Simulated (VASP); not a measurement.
# Mo4Rh11 (a cell with a defect) in VASP: single point with LDA

Aim: the single point of Mo4Rh11 (a cell with a defect) with LDA.

Everything below comes from runs of VASP 6.6.1. Logs are shortened: lines on timing, memory, paths and dates and some standing lists are left out, and cuts for length are marked.

### 1 The cell of the first run

The cell holds a defect, 15 atoms: a = 5.542 Å, b = 5.542 Å, c = 8.837 Å, α = 90.00°, β = 90.00°, γ = 60.00°.

### 2 Single point, LDA

The input, INCAR:

```
PREC = Accurate
ENCUT = 520
EDIFF = 1E-6
ISMEAR = 0
SIGMA = 0.1
LREAL = Auto
LASPH = True
NELM = 60
ALGO = Normal
ISIF = 2
LWAVE = False
LCHARG = False
NBANDS = 124
```

The input, KPOINTS:

```
regular mesh
0
Gamma
  3 3 2
```

The input, POSCAR:

```
Mo4Rh11
1.0
    2.7709730000      4.7994610000      0.0000000000
   -2.7709730000      4.7994610000      0.0000000000
    0.0000000000      0.0000000000      8.8370480000
Mo Rh
4 11
Direct
    0.3595917902      0.3216617923      0.1270419715
    0.6719138499      0.7075908486      0.3742059566
    0.2985622822      0.3271461046      0.6265591179
    0.6759144899      0.6450996823      0.8778246989
    0.8325582644      0.8289916472      0.1175678801
    0.1562266069      0.6731367320      0.3774279601
    0.3412100676      0.8225124837      0.1267003416
    0.1876604023      0.1583151145      0.3677362622
    0.8289258746      0.3305128623      0.1282730387
    0.8370827404      0.8011910157      0.6329887537
    0.1809625784      0.6595630556      0.8777401684
    0.3192233091      0.8485803255      0.6248042333
    0.1775102236      0.1672982872      0.8838568038
    0.7359158148      0.3169167845      0.5488657525
    0.6796643760      0.1691642737      0.8666745954
```

Potentials or basis: VASP PAW LDA potentials, release 64 (Mo_sv, Rh_pv).

The run is started by

```sh
> cat potpaw_LDA.64/Mo_sv/POTCAR potpaw_LDA.64/Rh_pv/POTCAR > POTCAR
> mpirun -np 1 vasp_std > vasp.out
```

OUTCAR:

```text
PREC = Accurate
   ENCUT = 520
   EDIFF = 1E-6
   ISMEAR = 0
   LREAL = Auto
   LASPH = True
   NELM = 60
   ISIF = 2

 ion  position               nearest neighbor table
   1  0.360  0.322  0.127-   9 2.63   8 2.67   5 2.68  13 2.69   7 2.73  11 2.74  15 2.77   6 2.79
                             7 2.82   5 2.87   9 2.92
   2  0.672  0.708  0.374-  14 2.54   6 2.59   8 2.60  10 2.61   5 2.64   7 2.72  12 2.79   9 2.83
                             8 2.96   6 2.96
   3  0.299  0.327  0.627-  14 2.49  10 2.59  12 2.60  13 2.65   8 2.66  11 2.75   6 2.76  15 2.81
                            12 2.95  10 2.95  14 3.22
   4  0.676  0.645  0.878-  15 2.63  10 2.65   5 2.68   9 2.68  11 2.70  13 2.72   7 2.72  12 2.82
                            13 2.83  11 2.84  15 2.92  14 3.36
   5  0.833  0.829  0.118-   2 2.64   4 2.68   1 2.68  11 2.70   7 2.74  15 2.76   9 2.77   6 2.77
                             9 2.77   7 2.80   1 2.87
   6  0.156  0.673  0.377-   2 2.59  12 2.72  10 2.73   7 2.74   3 2.76   8 2.77   5 2.77   8 2.78
                             1 2.79   2 2.96  14 3.19
   7  0.341  0.823  0.127-   8 2.67  11 2.69  13 2.71   9 2.71   2 2.72   4 2.72   1 2.73   6 2.74
                             5 2.74   5 2.80   1 2.82   9 2.83
   8  0.188  0.158  0.368-   2 2.60   3 2.66   1 2.67   7 2.67  12 2.72  14 2.72   9 2.73   6 2.77
                             6 2.78   2 2.96
   9  0.829  0.331  0.128-   1 2.63   4 2.68   7 2.71   8 2.73  13 2.73  15 2.75   5 2.77   5 2.77
                             7 2.83   2 2.83   1 2.92
  10  0.837  0.801  0.633-   3 2.59   2 2.61   4 2.65  15 2.72  11 2.73  14 2.73   6 2.73  12 2.75
                            12 2.81   3 2.95  14 3.09
  11  0.181  0.660  0.878-   7 2.69   5 2.70   4 2.70  10 2.73  12 2.74   1 2.74  13 2.74  15 2.74
                             3 2.75  15 2.80  13 2.80   4 2.84
  12  0.319  0.849  0.625-   3 2.60   8 2.72   6 2.72  11 2.74  10 2.75  13 2.76  14 2.77   2 2.79
                            10 2.81   4 2.82   3 2.95  14 3.04
  13  0.178  0.167  0.884-   3 2.65   1 2.69   7 2.71   4 2.72   9 2.73  11 2.74  12 2.76  15 2.76
                            15 2.79  11 2.80   4 2.83
  14  0.736  0.317  0.549-   3 2.49   2 2.54   8 2.72  10 2.73  12 2.77  15 2.99  12 3.04  10 3.09
                             6 3.19   3 3.22   4 3.36
  15  0.680  0.169  0.867-   4 2.63  10 2.72  11 2.74   9 2.75   5 2.76  13 2.76   1 2.77  13 2.79
                            11 2.80   3 2.81   4 2.92  14 2.99

  LATTYP: Found a hexagonal cell.
 ALAT       =     5.5419416505
 C/A-ratio  =     1.5945761535

  Lattice vectors:

 A1 = (   2.7709730000,  -4.7994610000,   0.0000000000)
 A2 = (   2.7709730000,   4.7994610000,   0.0000000000)
 A3 = (   0.0000000000,   0.0000000000,   8.8370480000)

Analysis of symmetry for initial positions (statically):
=====================================================================
 Subroutine PRICEL returns:
 Original cell was already a primitive cell.

 Routine SETGRP: Setting up the symmetry group for a
 hexagonal supercell.

 Subroutine GETGRP returns: Found  1 space group operations
 (whereof  1 operations were pure point group operations)
 out of a pool of 24 trial point group operations.

The static configuration has the point symmetry C_1 .

Analysis of symmetry for dynamics (positions and initial velocities):
=====================================================================
 Subroutine PRICEL returns:
 Original cell was already a primitive cell.

 Routine SETGRP: Setting up the symmetry group for a
 hexagonal supercell.

 Subroutine GETGRP returns: Found  1 space group operations
 (whereof  1 operations were pure point group operations)
 out of a pool of 24 trial point group operations.

The dynamic configuration has the point symmetry C_1 .

 Subroutine INISYM returns: Found  1 space group operations
 (whereof  1 operations are pure point group operations),
 and found     1 'primitive' translations

----------------------------------------------------------------------------------------

                                     Primitive cell

  volume of cell :     235.0509

  direct lattice vectors                    reciprocal lattice vectors
     2.770973000  4.799461000  0.000000000     0.180442032  0.104178365  0.000000000
    -2.770973000  4.799461000  0.000000000    -0.180442032  0.104178365  0.000000000
     0.000000000  0.000000000  8.837048000     0.000000000  0.000000000  0.113159960

  length of vectors
     5.541941650  5.541941650  8.837048000     0.208356567  0.208356567  0.113159960
[... 59 lines left out ...]

 Found     10 irreducible k-points:

 Following reciprocal coordinates:
            Coordinates               Weight
  0.000000  0.000000  0.000000      1.000000
  0.333333 -0.000000  0.000000      2.000000
  0.333333  0.333333  0.000000      2.000000
 -0.000000  0.333333  0.000000      2.000000
 -0.333333  0.333333  0.000000      2.000000
  0.000000  0.000000  0.500000      1.000000
  0.333333 -0.000000  0.500000      2.000000
  0.333333  0.333333  0.500000      2.000000
 -0.000000  0.333333  0.500000      2.000000
 -0.333333  0.333333  0.500000      2.000000
   k-points           NKPTS =     10   k-points in BZ     NKDIM =     10   number of bands    NBANDS=    124
   number of dos      NEDOS =    301   number of ions     NIONS =     15
   total plane-waves  NPLWV = 123480
   dimension x,y,z NGX =    42 NGY =   42 NGZ =   70
   dimension x,y,z NGXF=    84 NGYF=   84 NGZF=  140
   ions per type =               4  11
   NGX,Y,Z   is equivalent  to a cutoff of  12.60, 12.60, 13.17 a.u.
   NGXF,Y,Z  is equivalent  to a cutoff of  25.20, 25.20, 26.34 a.u.
 SYSTEM =  unknown system
   PREC   = accura    normal or accurate (medium, high low for compatibility)
   ISTART =      0    job   : 0-new  1-cont  2-samecut
   ICHARG =      2    charge: 1-file 2-atom 10-const
   ISPIN  =      1    spin polarized calculation?
   LNONCOLLINEAR =      F non collinear calculations
   LSORBIT =      F    spin-orbit coupling
   LASPH  =      T    aspherical Exc in radial PAW
   ENCUT  =  520.0 eV  38.22 Ry    6.18 a.u.  10.30 10.30 16.43*2*pi/ulx,y,z
   NELM   =     60;   NELMIN=  2; NELMDL= -5     # of ELM steps
   EDIFF  = 0.1E-05   stopping-criterion for ELM
   LREAL  =      T    real-space projection
   EDIFFG = 0.1E-04   stopping-criterion for IOM
   NSW    =      0    number of steps for IOM
   IBRION =     -1    ionic relax: 0-MD 1-quasi-New 2-CG
   NFREE  =      0    steps in history (QN), initial steepest desc. (CG)
   ISIF   =      2    stress and relaxation
   ISYM   =      2    0-nonsym 1-usesym 2-fastsym
   POTIM  = 0.5000    time-step for ionic-motion
   TEBEG  =    0.0;   TEEND  =   0.0 temperature during run
   PSTRESS=    0.0 pullay stress
   NELECT =     221.0000    total number of electrons
   NUPDOWN=      -1.0000    fix difference up-down
   EMIN   =  10.00;   EMAX   =-10.00  energy-range for DOS
   EFERMI =   0.00;   METHOD = LEGACY
   ISMEAR =     0;   SIGMA  =   0.10  broadening in eV -4-tet -1-fermi 0-gaus
   EFERMI_NEDOS =   21; number of points for ismear=-14 and -15
   IALGO  =     38    algorithm
   IMIX   =      4    mixing-type and parameters
     AMIX     =   0.40;   BMIX     =  1.00
     AMIX_MAG =   1.60;   BMIX_MAG =  1.00
  volume/ion in A,a.u.               =      15.67       105.75
  Fermi-wavevector in a.u.,A,eV,Ry     =   1.603805  3.030752 34.996782  2.572191
  Thomas-Fermi vector in A             =   2.700410
   LORBIT       =      0    0 simple, 1 ext, 2 COOP (PROOUT), +10 PAW based schemes
   GGA     = CA    functional components
   LHFCALC =     F    Hartree Fock is set to
   AEXX    =    0.0000 exact exchange contribution
   IVDW    =     0    specifies the selected vdW correction
   LEPSILON=     F    determine dielectric tensor
   LRPA    =     F    only Hartree local field effects (RPA)
 non-spin polarized calculation
 Gauss-broadening in eV      SIGMA  =   0.10
  energy-cutoff  :      520.00
  volume of cell :      235.05
 maximum number of plane-waves:      6375
 NGX is ok and might be reduce to    42
   NGX = 21   NGY = 21   NGZ = 33

 number of electron     221.0000000 magnetization

 Free energy of the ion-electron system (eV)
  ---------------------------------------------------
  ext. energy  EPLUGINS =         0.00000000
  ---------------------------------------------------
  free energy    TOTEN  =      -143.35354752 eV

  energy without entropy =     -143.30397896  energy(sigma->0) =     -143.32876324

 E-fermi :  10.3892     XC(G=0): -13.4831

 val. band max:       10.3179620527   @ k =   0.3333   0.3333   0.5000
 cond. band min:      10.4025421211   @ k =   0.0000   0.0000   0.5000
 fundamental gap:      0.0845800684
 Fermi energy:        10.3891549837

 k-point     1 :       0.0000    0.0000    0.0000
  band No.  band energies     occupation
      1     -50.8847      2.00000
      2     -50.8229      2.00000
      3     -50.7709      2.00000
      4     -50.7543      2.00000
      5     -36.2132      2.00000
      6     -36.1892      2.00000
[... 1239 lines left out ...]
    121      11.3627      0.00000
    122      11.4297      0.00000
 [bands above 122 left out]

------------------------ aborting loop because EDIFF is reached ----------------------------------------

  FORCE on cell =-STRESS in cart. coord.  units (eV):
  Direction    XX          YY          ZZ          XY          YZ          ZX
  --------------------------------------------------------------------------------------
  -------------------------------------------------------------------------------------
  Total      -30.8199263    -30.0959619    -33.7862824     -0.5717257     -1.2845938      0.1157251
  in kB     -210.0778225   -205.1430652   -230.2973917     -3.8970533     -8.7561750      0.7888169
  external PRESSURE =    -215.1727598 kB  Pullay stress =       0.0000000 kB

 VOLUME and BASIS-vectors are now :
 -----------------------------------------------------------------------------
  energy-cutoff  :      520.00
  volume of cell :      235.05
      direct lattice vectors                 reciprocal lattice vectors
     2.770973000  4.799461000  0.000000000     0.180442032  0.104178365  0.000000000
    -2.770973000  4.799461000  0.000000000    -0.180442032  0.104178365  0.000000000
     0.000000000  0.000000000  8.837048000     0.000000000  0.000000000  0.113159960

 POSITION                                       TOTAL-FORCE (eV/Angst)
 -----------------------------------------------------------------------------------
      0.10510      3.26965      1.12268         0.005365     -0.056910      0.036302
     -0.09886      6.62088      3.30688         0.039475     -0.179216     -0.199865
     -0.07921      3.00306      5.53693         0.097739      0.130695     -0.021210
      0.08539      6.34016      7.75738        -0.056079     -0.028267     -0.101084
      0.00988      7.97454      1.03895        -0.015715      0.002177     -0.059817
     -1.43234      3.98050      3.33535        -0.003558     -0.048032     -0.053017
     -1.33368      5.58524      1.11966        -0.033071     -0.040264     -0.031560
      0.08132      1.66050      3.24970        -0.118314     -0.255246     -0.061806
      1.38109      5.56468      1.13356        -0.042587     -0.005883     -0.168369
      0.09946      7.86283      5.59375        -0.045470     -0.103968     -0.138030
     -1.32619      4.03407      7.75663        -0.001896     -0.026867     -0.070262
     -1.46683      5.60483      5.52143        -0.091549     -0.116795     -0.091322
      0.02830      1.65490      7.81069         0.035903     -0.008032     -0.101112
      1.16103      5.05303      4.85035         0.177744      0.741566      1.215821
      1.41458      4.07392      7.65884         0.052014     -0.004959     -0.154667
 -----------------------------------------------------------------------------------
    total drift:                                0.000616     -0.002579      0.007430

  FREE ENERGIE OF THE ION-ELECTRON SYSTEM (eV)
  ---------------------------------------------------
  free  energy   TOTEN  =      -143.3535475227 eV

  energy  without entropy=     -143.3039789571  energy(sigma->0) =     -143.32876324
```

Wall time 16 min (1 thread of Intel Xeon Platinum 8259CL at 2.50GHz (Skylake/Cascade Lake), shared host); peak memory 0.39 GiB.

What came out:

```yaml
Free_energy: -143.3535 eV
Pressure: -21.5 GPa
Largest_force: 1.435 eV/Å
Band_gap_on_the_k_mesh: zero (an odd number of electrons rules out a gap without spin polarisation)
```

Forces on the atoms (eV/Å):
```
Mo   0.005 -0.057  0.036
Mo   0.039 -0.179 -0.200
Mo   0.098  0.131 -0.021
Mo  -0.056 -0.028 -0.101
Rh  -0.016  0.002 -0.060
Rh  -0.004 -0.048 -0.053
Rh  -0.033 -0.040 -0.032
Rh  -0.118 -0.255 -0.062
Rh  -0.043 -0.006 -0.168
Rh  -0.045 -0.104 -0.138
Rh  -0.002 -0.027 -0.070
Rh  -0.092 -0.117 -0.091
Rh   0.036 -0.008 -0.101
Rh   0.178  0.742  1.216
Rh   0.052 -0.005 -0.155
```

Levels at points of the mesh, in eV from the Fermi level:
| k point | band 107 | band 108 | band 109 | band 110 | band 111 | band 112 | band 113 | band 114 | band 115 | band 116 |
| --- | --- | --- | --- | --- | --- | --- | --- | --- | --- | --- |
| (0.00, 0.00, 0.00) | 0.13 | 0.32 | 0.42 | 0.51 | 0.60 | 0.73 | 0.81 | 0.82 | 0.90 | 0.93 |
| (0.00, 0.00, 0.50) | 0.13 | 0.26 | 0.36 | 0.52 | 0.55 | 0.76 | 0.84 | 0.98 | 1.08 | 1.15 |

Caveat: the k points lie up to 0.44 Å⁻¹ apart, too coarse for converged energies and pressures of a metal.

The gap in the log of VASP goes by the Fermi energy; the results here count the filled bands.